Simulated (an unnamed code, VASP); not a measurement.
# Sb2C3: VASP beside the unnamed code

```
CELL_PARAMETERS angstrom
3.84680 0.00000 0.00000
-1.92340 3.33143 0.00000
0.00000 0.00000 5.98500
ATOMIC_POSITIONS crystal
Sb 0.33333 0.66667 0.24500
Sb 0.66667 0.33333 0.75500
C 0.00000 0.00000 0.00000
C 0.33333 0.66667 0.64500
C 0.66667 0.33333 0.35500
```

Alike in both runs: task single point; functional PBE; k mesh 6 × 6 × 4; occupations gaussian, width 0.1 eV; no spin polarisation.

```csv
,VASP,unnamed code
version,VASP 6.6.1,unnamed code
potentials or method,"VASP PAW PBE potentials, release 64 (Sb, C)","scalar-relativistic, plane waves, PAW"
plane-wave cutoff (eV),520,420
valence electrons in the cell,22,42
```

```csv
,VASP,unnamed code,unnamed code less VASP
gap on the k mesh at the Fermi level (eV),none,none,-
pressure (GPa),-7.3,-7.2,+0.10
"traceless stress, the component that is largest in VASP (GPa)",3.65,3.76,+0.111
rms of the force components (eV/Å),0.267,0.266,-0.0007
```

Atom by atom the forces differ by 0.008 eV/Å (rms over components). A gap of «none» marks a metal or a gap that the smearing closes. VASP's potentials hold 22 valence electrons a cell and the unnamed code's 42, so a difference there can come from the potentials and not from the codes.

Spin-orbit coupling is off throughout.

How long it took:

- unnamed code: 6.2 s of wall time on 1 thread of an Intel Xeon at 2.5 GHz (Skylake/Cascade Lake), started by `dft run input.yaml --threads 1 --pin off --max-ram 2560MiB --backend cpu --events-out ev --progress --plain --runs-dir out`.

Each time is that of a single run on a host shared with other jobs, which can slow it. A time includes anything else that the run computed. The unnamed code was a development build.
